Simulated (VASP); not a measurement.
A run of VASP 6.6.1 is set up as follows.

INCAR

```
ALGO = Fast
EDIFF = 1E-7
ENCUT = 520
GGA = PE
ISIF = 2
ISMEAR = 0
LASPH = T
LCHARG = F
LREAL = F
LWAVE = F
NBANDS = 11
NELM = 80
PREC = Accurate
SIGMA = 0.1
```

File KPOINTS:

```
k-points
0
Gamma
  15 15 12
```

Contents of POSCAR:

```
Sr
1.0
    3.7786036589      0.0000000000      0.0000000000
   -1.8893018295      3.2723667594      0.0000000000
    0.0000000000      0.0000000000      3.7718372406
Sr
1
Direct
    0.0000000000      0.0000000000      0.0000000000
```

Potentials or basis: VASP PAW PBE potentials, release 64 (Sr_sv).

The run is started by

```console
$ cat potpaw_PBE.64/Sr_sv/POTCAR > POTCAR
$ mpirun -np 1 vasp_std > vasp.out
```

(1) What does it give for the pressure?

(2) What does it give for the band gap on the k mesh?

Answers

(1) 2.4 GPa.

(2) zero (bands 5 and 6 overlap by 0.82 eV).

Caveat: the cell differs from its parent crystal (Mg replaced by Sr, lengths x 1.230, strained).

Timing: the PBE single point behind this took 87 s of wall time on one MPI rank of Intel Xeon Platinum 8259CL (Skylake/Cascade Lake). The host was shared, so the time is rough.
